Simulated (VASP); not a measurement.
# Ti (P6/mmm) in VASP: notebook

The runs below take Ti through single point, with PBEsol.

Everything below comes from runs of VASP 6.6.1. Logs are shortened: lines on timing, memory, paths and dates and some standing lists are left out, and cuts for length are marked.

## 1. The cell of the first run

The structure is hexagonal, space group P6/mmm (No. 191). The conventional cell has a = 4.650 Å, b = 4.650 Å, c = 3.067 Å, α = 90.00°, β = 90.00°, γ = 120.00°. Within 4.0 Å of Ti (site symmetry 6/mmm) lie 14 Ti at 3.07 to 3.09 Å. Within 3.5 Å of Ti (site symmetry -6m2) lie 11 Ti at 2.68 to 3.09 Å.

This isn't the form of Ti at room conditions, which is hcp.

## 2. Single point, PBEsol

INCAR reads:

```
PREC = Accurate ; ENCUT = 550
EDIFF = 1E-6 ; ISMEAR = 0
SIGMA = 0.15 ; LREAL = F
LASPH = T ; NELM = 300
ALGO = All ; ISIF = 2
LWAVE = F ; LCHARG = F
GGA = PS ; NBANDS = 25
GGA_COMPAT = F ; ISEARCH = 1
KPAR = 4
```

KPOINTS reads:

```
Automatic mesh
0
Gamma
  12 12 14
```

POSCAR reads:

```
Ti
1.0
    4.6504000000      0.0000000000      0.0000000000
   -2.3252000000      4.0273645378      0.0000000000
    0.0000000000      0.0000000000      3.0669000000
Ti
3
Direct
    0.0000000000      0.0000000000      0.0000000000
    0.3333333333      0.6666666667      0.5000000000
    0.6666666667      0.3333333333      0.5000000000
```

Potentials or basis: VASP PAW PBE potentials, release 64 (Ti_sv).

The run is started by

```
cat potpaw_PBE.64/Ti_sv/POTCAR > POTCAR
mpirun -np 4 vasp_std > vasp.out
```

OUTCAR:

```text
PREC = Accurate
   ENCUT = 550
   EDIFF = 1E-6
   ISMEAR = 0
   LREAL = F
   LASPH = T
   NELM = 300
   ISIF = 2
   GGA = PS

 ion  position               nearest neighbor table
   1  0.000  0.000  0.000-
   2  0.333  0.667  0.500-   3 2.68   3 2.68   3 2.68
   3  0.667  0.333  0.500-   2 2.68   2 2.68   2 2.68

  LATTYP: Found a hexagonal cell.
 ALAT       =     4.6504000000
 C/A-ratio  =     0.6594916566

  Lattice vectors:

 A1 = (   4.6504000000,   0.0000000000,   0.0000000000)
 A2 = (  -2.3252000000,   4.0273645378,   0.0000000000)
 A3 = (   0.0000000000,   0.0000000000,   3.0669000000)

Analysis of symmetry for initial positions (statically):
=====================================================================
 Subroutine PRICEL returns:
 Original cell was already a primitive cell.

 Routine SETGRP: Setting up the symmetry group for a
 hexagonal supercell.

 Subroutine GETGRP returns: Found 24 space group operations
 (whereof 24 operations were pure point group operations)
 out of a pool of 24 trial point group operations.

The static configuration has the point symmetry D_6h.

Analysis of symmetry for dynamics (positions and initial velocities):
=====================================================================
 Subroutine PRICEL returns:
 Original cell was already a primitive cell.

 Routine SETGRP: Setting up the symmetry group for a
 hexagonal supercell.

 Subroutine GETGRP returns: Found 24 space group operations
 (whereof 24 operations were pure point group operations)
 out of a pool of 24 trial point group operations.

The dynamic configuration has the point symmetry D_6h.

 Subroutine INISYM returns: Found 24 space group operations
 (whereof 24 operations are pure point group operations),
 and found     1 'primitive' translations

----------------------------------------------------------------------------------------

                                     Primitive cell

  volume of cell :      57.4395

  direct lattice vectors                    reciprocal lattice vectors
     4.650400000  0.000000000  0.000000000     0.215035266  0.124150669  0.000000000
    -2.325200000  4.027364538  0.000000000     0.000000000  0.248301337  0.000000000
     0.000000000  0.000000000  3.066900000     0.000000000  0.000000000  0.326062147

  length of vectors
     4.650400000  4.650400000  3.066900000     0.248301337  0.248301337  0.326062147

  position of ions in fractional coordinates (direct lattice)
     0.000000000  0.000000000  0.000000000
     0.333333333  0.666666667  0.500000000
     0.666666667  0.333333333  0.500000000

  ion indices of the primitive-cell ions
   primitive index   ion index
                 1           1
                 2           2
                 3           3

----------------------------------------------------------------------------------------

 KPOINTS: Automatic mesh

Automatic generation of k-mesh.
 Grid dimensions read from file:
 generate k-points for:   12   12   14

 Generating k-lattice:

  Cartesian coordinates                     Fractional coordinates (reciprocal lattice)
     0.017919605  0.010345889  0.000000000     0.083333333  0.000000000  0.000000000
     0.000000000  0.020691778  0.000000000     0.000000000  0.083333333  0.000000000
     0.000000000  0.000000000  0.023290153     0.000000000  0.000000000  0.071428571

  Length of vectors
     0.020691778  0.020691778  0.023290153

  Shift w.r.t. Gamma in fractional coordinates (k-lattice)
     0.000000000  0.000000000  0.000000000

 Subroutine IBZKPT returns following result:
 ===========================================

 Found    152 irreducible k-points:

 Following reciprocal coordinates:
            Coordinates               Weight
  0.000000  0.000000  0.000000      1.000000
  0.083333  0.000000  0.000000      6.000000
  0.166667  0.000000  0.000000      6.000000
  0.250000  0.000000  0.000000      6.000000
  0.333333  0.000000  0.000000      6.000000
  0.416667  0.000000  0.000000      6.000000
[... 16 lines left out ...]
  0.250000  0.000000  0.071429     12.000000
  0.333333  0.000000  0.071429     12.000000
 [... further k-points ...]
   k-points           NKPTS =    152   k-points in BZ     NKDIM =    152   number of bands    NBANDS=     25
   number of dos      NEDOS =    301   number of ions     NIONS =      3
   total plane-waves  NPLWV =  31104
   dimension x,y,z NGX =    36 NGY =   36 NGZ =   24
   dimension x,y,z NGXF=    72 NGYF=   72 NGZF=   48
   ions per type =               3
   NGX,Y,Z   is equivalent  to a cutoff of  12.87, 12.87, 13.01 a.u.
   NGXF,Y,Z  is equivalent  to a cutoff of  25.74, 25.74, 26.02 a.u.
 SYSTEM =  unknown system
   PREC   = accura    normal or accurate (medium, high low for compatibility)
   ISTART =      0    job   : 0-new  1-cont  2-samecut
   ICHARG =      2    charge: 1-file 2-atom 10-const
   ISPIN  =      1    spin polarized calculation?
   LNONCOLLINEAR =      F non collinear calculations
   LSORBIT =      F    spin-orbit coupling
   LASPH  =      T    aspherical Exc in radial PAW
   ENCUT  =  550.0 eV  40.42 Ry    6.36 a.u.   8.89  8.89  5.86*2*pi/ulx,y,z
   NELM   =    300;   NELMIN=  2; NELMDL= -5     # of ELM steps
   EDIFF  = 0.1E-05   stopping-criterion for ELM
   LREAL  =      F    real-space projection
[... 7 lines left out ...]
   TEBEG  =    0.0;   TEEND  =   0.0 temperature during run
   PSTRESS=    0.0 pullay stress
   NELECT =      36.0000    total number of electrons
   NUPDOWN=      -1.0000    fix difference up-down
   EMIN   =  10.00;   EMAX   =-10.00  energy-range for DOS
   EFERMI =   0.00;   METHOD = LEGACY
   ISMEAR =     0;   SIGMA  =   0.15  broadening in eV -4-tet -1-fermi 0-gaus
   EFERMI_NEDOS =   21; number of points for ismear=-14 and -15
   IALGO  =     58    algorithm
   IMIX   =      4    mixing-type and parameters
     AMIX     =   0.40;   BMIX     =  1.00
     AMIX_MAG =   1.60;   BMIX_MAG =  1.00
  volume/ion in A,a.u.               =      19.15       129.21
  Fermi-wavevector in a.u.,A,eV,Ry     =   1.401002  2.647510 26.705599  1.962806
  Thomas-Fermi vector in A             =   2.523906
   LORBIT       =      0    0 simple, 1 ext, 2 COOP (PROOUT), +10 PAW based schemes
   GGA     = PS    functional components
   LHFCALC =     F    Hartree Fock is set to
   AEXX    =    0.0000 exact exchange contribution
   IVDW    =     0    specifies the selected vdW correction
   LEPSILON=     F    determine dielectric tensor
   LRPA    =     F    only Hartree local field effects (RPA)
 non-spin polarized calculation
 Gauss-broadening in eV      SIGMA  =   0.15
  energy-cutoff  :      550.00
  volume of cell :       57.44
 maximum number of plane-waves:      1721
 NGX is ok and might be reduce to    36

 number of electron      35.9999998 magnetization

 Free energy of the ion-electron system (eV)
  ---------------------------------------------------
  ext. energy  EPLUGINS =         0.00000000
  ---------------------------------------------------
  free energy    TOTEN  =       -24.61171080 eV

  energy without entropy =      -24.57236552  energy(sigma->0) =      -24.59203816

 E-fermi :   7.1485     XC(G=0): -11.1685

 val. band max:        7.1469761999   @ k =   0.4167   0.1667   0.1429
 cond. band min:       7.1503717448   @ k =   0.2500   0.2500   0.2857
 fundamental gap:      0.0033955449
 Fermi energy:         7.1484727255

 k-point     1 :       0.0000    0.0000    0.0000
  band No.  band energies     occupation
      1     -49.7812      2.00000
      2     -49.4635      2.00000
      3     -49.3185      2.00000
      4     -26.1646      2.00000
      5     -26.1646      2.00000
      6     -25.9761      2.00000
[... 17 lines left out ...]
     24       8.4934      0.00000
     25       8.5326      0.00000

 k-point     2 :       0.0833    0.0000    0.0000
  band No.  band energies     occupation
      1     -49.7808      2.00000
      2     -49.4616      2.00000
      3     -49.3208      2.00000
      4     -26.1717      2.00000
      5     -26.1697      2.00000
      6     -25.9700      2.00000
[... 17 lines left out ...]
     24       8.3884      0.00000
     25       8.7411      0.00000

 k-point     3 :       0.1667    0.0000    0.0000
  band No.  band energies     occupation
      1     -49.7799      2.00000
      2     -49.4561      2.00000
      3     -49.3275      2.00000
      4     -26.1891      2.00000
      5     -26.1776      2.00000
      6     -25.9552      2.00000
[... 17 lines left out ...]
     24       8.5592      0.00000
     25       9.0297      0.00000

 k-point     4 :       0.2500    0.0000    0.0000
  band No.  band energies     occupation
      1     -49.7787      2.00000
      2     -49.4472      2.00000
      3     -49.3379      2.00000
      4     -26.2097      2.00000
      5     -26.1784      2.00000
      6     -25.9384      2.00000
[... 17 lines left out ...]
     24       8.7940      0.00000
     25       9.3319      0.00000
[... 477 lines left out ...]
 k-point    22 :       0.1667    0.0000    0.0714
  band No.  band energies     occupation
      1     -49.7787      2.00000
      2     -49.4552      2.00000
      3     -49.3265      2.00000
      4     -26.1860      2.00000
      5     -26.1753      2.00000
      6     -25.9551      2.00000
[... 17 lines left out ...]
     24       8.5392      0.00000
     25       9.1187      0.00000

 k-point    23 :       0.2500    0.0000    0.0714
  band No.  band energies     occupation
      1     -49.7776      2.00000
      2     -49.4462      2.00000
      3     -49.3368      2.00000
      4     -26.2059      2.00000
      5     -26.1765      2.00000
      6     -25.9392      2.00000
[... 17 lines left out ...]
     24       8.7660      0.00000
     25       9.3669      0.00000

 k-point    24 :       0.3333    0.0000    0.0714
  band No.  band energies     occupation
      1     -49.7764      2.00000
      2     -49.4349      2.00000
      3     -49.3495      2.00000
      4     -26.2236      2.00000
      5     -26.1688      2.00000
      6     -25.9257      2.00000
[... 17 lines left out ...]
     24       9.0371      0.00000
     25       9.2713      0.00000

 [... further k-points ...]

------------------------ aborting loop because EDIFF is reached ----------------------------------------

  FORCE on cell =-STRESS in cart. coord.  units (eV):
  Direction    XX          YY          ZZ          XY          YZ          ZX
  --------------------------------------------------------------------------------------
  -------------------------------------------------------------------------------------
  Total       -3.8366765     -3.8366765     -6.9920840      0.0000000     -0.0000000      0.0000000
  in kB     -107.0175223   -107.0175223   -195.0322157      0.0000000     -0.0000000      0.0000000
  external PRESSURE =    -136.3557534 kB  Pullay stress =       0.0000000 kB

 VOLUME and BASIS-vectors are now :
 -----------------------------------------------------------------------------
  energy-cutoff  :      550.00
  volume of cell :       57.44
      direct lattice vectors                 reciprocal lattice vectors
     4.650400000  0.000000000  0.000000000     0.215035266  0.124150669  0.000000000
    -2.325200000  4.027364538  0.000000000     0.000000000  0.248301337  0.000000000
     0.000000000  0.000000000  3.066900000     0.000000000  0.000000000  0.326062147

 POSITION                                       TOTAL-FORCE (eV/Angst)
 -----------------------------------------------------------------------------------
      0.00000      0.00000      0.00000         0.000000      0.000000      0.000000
     -0.00000      2.68491      1.53345        -0.000000      0.000000     -0.000000
      2.32520      1.34245      1.53345         0.000000     -0.000000      0.000000
 -----------------------------------------------------------------------------------
    total drift:                                0.000000      0.000000     -0.000000

  FREE ENERGIE OF THE ION-ELECTRON SYSTEM (eV)
  ---------------------------------------------------
  free  energy   TOTEN  =       -24.6117108040 eV

  energy  without entropy=      -24.5723633408  energy(sigma->0) =      -24.59203707
```

Wall time 86 s (4 MPI ranks of Intel Xeon 6975P-C (Granite Rapids), shared host); peak memory 0.49 GiB.

Results:

```
Free energy            : -24.6117 eV
Pressure               : -13.6 GPa
Band gap on the k mesh : zero (bands 18 and 19 overlap by 0.42 eV)
```

Stress tensor (GPa, compression positive):
```
-10.70   0.00   0.00
  0.00 -10.70   0.00
  0.00   0.00 -19.50
```

Caveat: the stress differs along the axes, from -20 to -11 GPa; the PAW data sets were made with another functional, which shifts forces and pressure a little.

[end of part 1 of 2]
